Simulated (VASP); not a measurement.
# InSe (Cm) in VASP: single point with PBEsol

Aim: the single point of InSe with PBEsol.

Everything below comes from runs of VASP 6.6.1. Logs are shortened: lines on timing, memory, paths and dates and some standing lists are left out, and cuts for length are marked.

### 1 The cell of the first run

The structure is monoclinic, space group Cm (No. 8). The conventional cell has a = 11.653 Å, b = 4.109 Å, c = 5.073 Å, α = 90.00°, β = 109.86°, γ = 90.00°. In (site symmetry m) has 3 Se at 2.63 to 2.76 Å and 1 In at 2.82 Å within 3.5 Å. Within 3.5 Å of In (site symmetry m) lie 3 Se at 2.68 to 2.69 Å and 1 In at 2.82 Å. Within 4.2 Å of Se (site symmetry m) lie 7 In at 2.68 to 4.11 Å and 7 Se at 3.55 to 4.11 Å. Se (site symmetry m) has 3 In at 2.63 to 2.69 Å and 5 Se at 3.55 to 3.88 Å within 3.9 Å.

### 2 Single point, PBEsol

The input, INCAR:

```
SYSTEM = InSe
PREC = Accurate ; ENCUT = 520
EDIFF = 1E-7 ; ISMEAR = -1
SIGMA = 0.02 ; LREAL = .FALSE.
LASPH = .TRUE. ; NELM = 80
ALGO = Normal ; ISIF = 2
LWAVE = .FALSE. ; LCHARG = .FALSE.
GGA = PS ; NBANDS = 27
```

The input, KPOINTS:

```
regular mesh
0
G
  9 9 8
  0 0 0
```

The input, POSCAR:

```
InSe
1.0
    5.8263928781     -2.0546489550      0.0000000000
    5.8263928781      2.0546489550      0.0000000000
   -1.7232330140      0.0000000000      4.7713478577
In Se
2 2
Direct
    0.8913026181      0.8913026181      0.0677997984
    0.1117967500      0.1117967500      0.9531586400
    0.6609275900      0.6609275900      0.6689556200
    0.3390724100      0.3390724100      0.3310443800
```

Potentials or basis: VASP PAW PBE potentials, release 64 (In_d, Se).

Launch:

```sh
$ cat potpaw_PBE.64/In_d/POTCAR potpaw_PBE.64/Se/POTCAR > POTCAR
$ mpirun -np 1 vasp_std > vasp.out
```

OUTCAR:

```text
SYSTEM = InSe
   PREC = Accurate
   ENCUT = 520
   EDIFF = 1E-7
   ISMEAR = -1
   LREAL = .FALSE.
   LASPH = .TRUE.
   NELM = 80
   ISIF = 2
   GGA = PS

 ion  position               nearest neighbor table
   1  0.891  0.891  0.068-   4 2.63   4 2.63   3 2.76   2 2.82   2 3.73   2 3.73
   2  0.112  0.112  0.953-   3 2.68   3 2.68   4 2.69   1 2.82   1 3.73   1 3.73
   3  0.661  0.661  0.669-   2 2.68   2 2.68   1 2.76
   4  0.339  0.339  0.331-   1 2.63   1 2.63   2 2.69

  LATTYP: Found a base centered monoclinic cell.
 ALAT       =    11.6527857562
 B/A-ratio  =     0.3526451096
 C/A-ratio  =     0.4353462338
 COS(beta)  =    -0.3396874117

  Lattice vectors:

 A1 = (   5.8263928781,  -2.0546489550,   0.0000000000)
 A2 = (   5.8263928781,   2.0546489550,   0.0000000000)
 A3 = (  -1.7232330140,   0.0000000000,   4.7713478577)

Analysis of symmetry for initial positions (statically):
=====================================================================
 Subroutine PRICEL returns:
 Original cell was already a primitive cell.

 Routine SETGRP: Setting up the symmetry group for a
 base centered monoclinic supercell.

 Subroutine GETGRP returns: Found  2 space group operations
 (whereof  2 operations were pure point group operations)
 out of a pool of  4 trial point group operations.

The static configuration has the point symmetry C_1h.

Analysis of symmetry for dynamics (positions and initial velocities):
=====================================================================
 Subroutine PRICEL returns:
 Original cell was already a primitive cell.

 Routine SETGRP: Setting up the symmetry group for a
 base centered monoclinic supercell.

 Subroutine GETGRP returns: Found  2 space group operations
 (whereof  2 operations were pure point group operations)
 out of a pool of  4 trial point group operations.

The dynamic configuration has the point symmetry C_1h.

 Subroutine INISYM returns: Found  2 space group operations
 (whereof  2 operations are pure point group operations),
 and found     1 'primitive' translations

----------------------------------------------------------------------------------------

                                     Primitive cell

  volume of cell :     114.2374

  direct lattice vectors                    reciprocal lattice vectors
     5.826392878 -2.054648955  0.000000000     0.085816389 -0.243350573  0.030993681
     5.826392878  2.054648955  0.000000000     0.085816389  0.243350573  0.030993681
    -1.723233014  0.000000000  4.771347858     0.000000000  0.000000000  0.209584384

  length of vectors
     6.178060885  6.178060885  5.072996393     0.259893367  0.259893367  0.209584384

  position of ions in fractional coordinates (direct lattice)
     0.891302618  0.891302618  0.067799798
     0.111796750  0.111796750  0.953158640
     0.660927590  0.660927590  0.668955620
     0.339072410  0.339072410  0.331044380

  ion indices of the primitive-cell ions
   primitive index   ion index
                 1           1
                 2           2
                 3           3
                 4           4

----------------------------------------------------------------------------------------

 KPOINTS: regular mesh

Automatic generation of k-mesh.
 Grid dimensions read from file:
 generate k-points for:    9    9    8

 Generating k-lattice:

  Cartesian coordinates                     Fractional coordinates (reciprocal lattice)
     0.009535154 -0.027038953  0.003443742     0.111111111  0.000000000  0.000000000
     0.009535154  0.027038953  0.003443742     0.000000000  0.111111111  0.000000000
     0.000000000  0.000000000  0.026198048     0.000000000  0.000000000  0.125000000

  Length of vectors
     0.028877041  0.028877041  0.026198048

  Shift w.r.t. Gamma in fractional coordinates (k-lattice)
     0.000000000  0.000000000  0.000000000

 Subroutine IBZKPT returns following result:
 ===========================================

 Found    185 irreducible k-points:

 Following reciprocal coordinates:
            Coordinates               Weight
  0.000000  0.000000  0.000000      1.000000
  0.111111  0.000000  0.000000      4.000000
  0.222222  0.000000  0.000000      4.000000
  0.333333  0.000000  0.000000      4.000000
  0.444444  0.000000  0.000000      4.000000
  0.111111  0.111111  0.000000      2.000000
[... 16 lines left out ...]
 -0.333333  0.333333  0.000000      2.000000
  0.444444  0.444444  0.000000      2.000000
 [... further k-points ...]
   k-points           NKPTS =    185   k-points in BZ     NKDIM =    185   number of bands    NBANDS=     27
   number of dos      NEDOS =    301   number of ions     NIONS =      4
   total plane-waves  NPLWV =  92160
   dimension x,y,z NGX =    48 NGY =   48 NGZ =   40
   dimension x,y,z NGXF=    96 NGYF=   96 NGZF=   80
   ions per type =               2   2
   NGX,Y,Z   is equivalent  to a cutoff of  12.92, 12.92, 13.11 a.u.
   NGXF,Y,Z  is equivalent  to a cutoff of  25.83, 25.83, 26.22 a.u.
 SYSTEM =  InSe
   PREC   = accura    normal or accurate (medium, high low for compatibility)
   ISTART =      0    job   : 0-new  1-cont  2-samecut
   ICHARG =      2    charge: 1-file 2-atom 10-const
   ISPIN  =      1    spin polarized calculation?
   LNONCOLLINEAR =      F non collinear calculations
   LSORBIT =      F    spin-orbit coupling
   LASPH  =      T    aspherical Exc in radial PAW
   ENCUT  =  520.0 eV  38.22 Ry    6.18 a.u.  11.49 11.49  9.43*2*pi/ulx,y,z
   NELM   =     80;   NELMIN=  2; NELMDL= -5     # of ELM steps
   EDIFF  = 0.1E-06   stopping-criterion for ELM
   LREAL  =      F    real-space projection
   EDIFFG = 0.1E-05   stopping-criterion for IOM
   NSW    =      0    number of steps for IOM
   IBRION =     -1    ionic relax: 0-MD 1-quasi-New 2-CG
   NFREE  =      0    steps in history (QN), initial steepest desc. (CG)
   ISIF   =      2    stress and relaxation
   ISYM   =      2    0-nonsym 1-usesym 2-fastsym
   POTIM  = 0.5000    time-step for ionic-motion
   TEBEG  =    0.0;   TEEND  =   0.0 temperature during run
   PSTRESS=    0.0 pullay stress
   NELECT =      38.0000    total number of electrons
   NUPDOWN=      -1.0000    fix difference up-down
   EMIN   =  10.00;   EMAX   =-10.00  energy-range for DOS
   EFERMI =   0.00;   METHOD = LEGACY
   ISMEAR =    -1;   SIGMA  =   0.02  broadening in eV -4-tet -1-fermi 0-gaus
   EFERMI_NEDOS =   21; number of points for ismear=-14 and -15
   IALGO  =     38    algorithm
   IMIX   =      4    mixing-type and parameters
     AMIX     =   0.40;   BMIX     =  1.00
     AMIX_MAG =   1.60;   BMIX_MAG =  1.00
  volume/ion in A,a.u.               =      28.56       192.73
  Fermi-wavevector in a.u.,A,eV,Ry     =   1.134314  2.143542 17.506177  1.286668
  Thomas-Fermi vector in A             =   2.271018
   LORBIT       =      0    0 simple, 1 ext, 2 COOP (PROOUT), +10 PAW based schemes
   GGA     = PS    functional components
   LHFCALC =     F    Hartree Fock is set to
   AEXX    =    0.0000 exact exchange contribution
   IVDW    =     0    specifies the selected vdW correction
   LEPSILON=     F    determine dielectric tensor
   LRPA    =     F    only Hartree local field effects (RPA)
 non-spin polarized calculation
  energy-cutoff  :      520.00
  volume of cell :      114.24
 maximum number of plane-waves:      3098
 NGX is ok and might be reduce to    48

 number of electron      38.0000002 magnetization

 Free energy of the ion-electron system (eV)
  ---------------------------------------------------
  ext. energy  EPLUGINS =         0.00000000
  ---------------------------------------------------
  free energy    TOTEN  =       -15.47915613 eV

  energy without entropy =      -15.47915613  energy(sigma->0) =      -15.47915613

 E-fermi :   4.2374     XC(G=0):  -9.2672

 val. band max:        3.8101421961   @ k =  -0.4444  -0.4444   0.1250
 cond. band min:       4.8123179009   @ k =   0.0000   0.0000   0.5000
 fundamental gap:      1.0021757048
 Fermi energy:         4.2374030394

 k-point     1 :       0.0000    0.0000    0.0000
  band No.  band energies     occupation
      1     -10.6392      2.00000
      2     -10.4998      2.00000
      3     -10.3471      2.00000
      4     -10.3211      2.00000
      5     -10.2571      2.00000
      6     -10.2556      2.00000
[... 19 lines left out ...]
     26      10.4971      0.00000
     27      12.0282      0.00000

 k-point     2 :       0.1111    0.0000    0.0000
  band No.  band energies     occupation
      1     -10.6386      2.00000
      2     -10.4984      2.00000
      3     -10.3955      2.00000
      4     -10.3040      2.00000
      5     -10.2716      2.00000
      6     -10.2467      2.00000
[... 19 lines left out ...]
     26      10.4886      0.00000
     27      12.5246      0.00000

 k-point     3 :       0.2222    0.0000    0.0000
  band No.  band energies     occupation
      1     -10.6426      2.00000
      2     -10.4947      2.00000
      3     -10.4669      2.00000
      4     -10.2985      2.00000
      5     -10.2818      2.00000
      6     -10.2400      2.00000
[... 19 lines left out ...]
     26      10.4222      0.00000
     27      11.9474      0.00000

 k-point     4 :       0.3333    0.0000    0.0000
  band No.  band energies     occupation
      1     -10.6612      2.00000
      2     -10.5104      2.00000
      3     -10.4884      2.00000
      4     -10.3227      2.00000
      5     -10.2712      2.00000
      6     -10.2477      2.00000
[... 19 lines left out ...]
     26      11.0289      0.00000
     27      11.6840      0.00000
[... 516 lines left out ...]
      4     -10.3534      2.00000
      5     -10.3306      2.00000
      6     -10.2462      2.00000
[... 19 lines left out ...]
     26      10.0730      0.00000
     27      10.3322      0.00000

 k-point    23 :      -0.3333    0.3333    0.0000
  band No.  band energies     occupation
      1     -10.6653      2.00000
      2     -10.4877      2.00000
      3     -10.4691      2.00000
      4     -10.3383      2.00000
      5     -10.3104      2.00000
      6     -10.2472      2.00000
[... 19 lines left out ...]
     26       9.8442      0.00000
     27      10.1976      0.00000

 k-point    24 :       0.4444    0.4444    0.0000
  band No.  band energies     occupation
      1     -10.6047      2.00000
      2     -10.4812      2.00000
      3     -10.3934      2.00000
      4     -10.3580      2.00000
      5     -10.2850      2.00000
      6     -10.2730      2.00000
[... 19 lines left out ...]
     26      10.5166      0.00000
     27      11.7862      0.00000

 [... further k-points ...]

------------------------ aborting loop because EDIFF is reached ----------------------------------------

  FORCE on cell =-STRESS in cart. coord.  units (eV):
  Direction    XX          YY          ZZ          XY          YZ          ZX
  --------------------------------------------------------------------------------------
  -------------------------------------------------------------------------------------
  Total       -1.1575766     -0.2927534     -0.4748459      0.0000000      0.0000000     -0.3426308
  in kB      -16.2349839     -4.1058596     -6.6597025      0.0000000      0.0000000     -4.8053889
  external PRESSURE =      -9.0001820 kB  Pullay stress =       0.0000000 kB

 VOLUME and BASIS-vectors are now :
 -----------------------------------------------------------------------------
  energy-cutoff  :      520.00
  volume of cell :      114.24
      direct lattice vectors                 reciprocal lattice vectors
     5.826392878 -2.054648955  0.000000000     0.085816389 -0.243350573  0.030993681
     5.826392878  2.054648955  0.000000000     0.085816389  0.243350573  0.030993681
    -1.723233014  0.000000000  4.771347858     0.000000000  0.000000000  0.209584384

 POSITION                                       TOTAL-FORCE (eV/Angst)
 -----------------------------------------------------------------------------------
     10.26932      0.00000      0.32350         0.142595      0.000000     -0.460002
     -0.33977      0.00000      4.54785        -0.076018      0.000000     -0.032114
      6.54888      0.00000      3.19182         0.136374      0.000000      0.106105
      3.38067      0.00000      1.57953        -0.202951      0.000000      0.386012
 -----------------------------------------------------------------------------------
    total drift:                                0.000306      0.000000     -0.000039

  FREE ENERGIE OF THE ION-ELECTRON SYSTEM (eV)
  ---------------------------------------------------
  free  energy   TOTEN  =       -15.4791561298 eV

  energy  without entropy=      -15.4791561298  energy(sigma->0) =      -15.47915613
```

Wall time 19 min (1 thread of Intel Xeon (Emerald Rapids), shared host); peak memory 0.64 GiB.

What came out:

```yaml
Free_energy: -15.4792 eV
Pressure: -0.9 GPa
Largest_force: 0.482 eV/Å
Band_gap_on_the_k_mesh: 1.00 eV (least direct gap 1.17 eV)
```

Forces on the atoms (eV/Å):
```
In   0.143  0.000 -0.460
In  -0.076  0.000 -0.032
Se   0.136  0.000  0.106
Se  -0.203  0.000  0.386
```

Levels at points of the mesh, in eV from the valence-band top:
```csv
k point,band 16,band 17,band 18,band 19,band 20,band 21,band 22,band 23
"(0.00, 0.00, 0.00)",-2.20,-2.04,-1.32,-1.22,2.61,2.94,3.43,4.90
"(0.00, 0.00, 0.50)",-1.87,-1.46,-1.12,-0.35,1.00,2.04,3.45,3.93
```

Caveat: the PAW data sets were made with another functional, which shifts forces and pressure a little; spin-orbit coupling is left out, which moves the levels of the heavy elements. A k mesh can miss the band edges.
